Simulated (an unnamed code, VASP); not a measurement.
**PtS2: VASP beside the unnamed code**

Contents of POSCAR:

```
PtS2
1.0
    3.7302736589      0.0000000000      0.0000000000
   -1.8651368295      3.2305117517      0.0000000000
    0.0000000000      0.0000000000      5.3788466078
Pt S
1 2
Direct
    0.0000000000      0.0000000000      0.0000000000
    0.3333333333      0.6666666667      0.2127905730
    0.6666666667      0.3333333333      0.7872094270
```

Contents of INCAR.step1:

```
  PREC = Accurate
  ENCUT = 520
  EDIFF = 1E-5
  ISMEAR = 0
  SIGMA = 0.01
  LREAL = False
  LASPH = True
  NELM = 100
  ALGO = Normal
  ISIF = 2
  LWAVE = True
  LCHARG = False
  NBANDS = 18
  GGA = PE
  KPAR = 4
```

Contents of INCAR.step2:

```
  PREC = Accurate
  ENCUT = 520
  EDIFF = 1E-6
  ISMEAR = 0
  SIGMA = 0.01
  LREAL = False
  LASPH = True
  NELM = 100
  ALGO = Normal
  ISIF = 2
  LWAVE = False
  LCHARG = False
  GGA = PE
  LHFCALC = True
  HFSCREEN = 0.2079
  PRECFOCK = Normal
  NBANDS = 18
  ISTART = 1
  KPAR = 4
```

The input KPOINTS:

```
regular mesh
0
Gamma
  6 6 4
```

Input for the unnamed code:

```yaml
crystal:
  lattice:
    - [3.7302736589, 0.0, 0.0]
    - [-1.8651368295, 3.2305117517, 0.0]
    - [0.0, 0.0, 5.3788466078]
  atoms:
    - { symbol: Pt, position: [0.0, 0.0, 0.0] }
    - { symbol: S, position: [0.3333333333, 0.6666666667, 0.212790573] }
    - { symbol: S, position: [0.6666666667, 0.3333333333, 0.787209427] }
kpoints:
  mp_grid: { grid: [6, 6, 4] }
  band_path:
    path:
      - [0.0, 0.0, 0.0]
      - [0.5, 0.0, 0.0]
      - [0.3333333333, 0.3333333333, 0.0]
      - [0.0, 0.0, 0.5]
      - [0.5, 0.0, 0.5]
      - [0.3333333333, 0.3333333333, 0.5]
      - [0.0, 0.25, 0.3333333333]
      - [-0.184896, 0.184896, -0.117188]
      - [0.0, 0.283854, 0.283854]
    npoints: 1
hamiltonian:
  xc: hse06
scf:
  occupations: { method: fixed }
  n_extra_bands: 4
output:
  forces: true
  stress: true
  eigenvalues: true
```

Change from the starting cell: hydrostatic strain +5.0%.

Alike in both runs: task single point; functional HSE06; k mesh 6 × 6 × 4; no spin polarisation.

|  | VASP | unnamed code |
| --- | --- | --- |
| version | VASP 6.6.1 | unnamed code |
| potentials or method | VASP PAW PBE potentials, release 64 (Pt, S) | plane waves, PAW |
| plane-wave cutoff (eV) | 520 | 420 |
| occupations | gaussian, width 0.01 eV | fixed |
| valence electrons in the cell | 22 | 30 |

|  | VASP | unnamed code | unnamed code less VASP |
| --- | --- | --- | --- |
| gap on the k mesh at the Fermi level (eV) | 1.49 | 1.50 | +0.013 |
| pressure (GPa) | -9.2 | -8.9 | +0.29 |
| traceless stress, the component that is largest in VASP (GPa) | 7.37 | 7.28 | -0.095 |
| rms of the force components (eV/Å) | 0.177 | 0.165 | -0.0116 |

Atom by atom the forces differ by 0.012 eV/Å (rms over components). VASP's potentials hold 22 valence electrons a cell and the unnamed code's 30, so a difference there can come from the potentials and not from the codes. The unnamed code's warnings: stress exchange threshold loose, stress scf threshold loose.

Spin-orbit coupling is off throughout.

Cost of the runs:

- unnamed code: 120 s of wall time on 4 threads of an Intel Xeon at 2.5 GHz (Skylake/Cascade Lake), started by `dft run input.yaml --threads 4 --pin off --max-ram 4608MiB --backend cpu --events-out ev --progress --plain --runs-dir out`.

Each run was timed once on a shared host, so it is rough. A run may also have computed things that aren't shown. The unnamed code was a development build. These times show the scale of the cost.
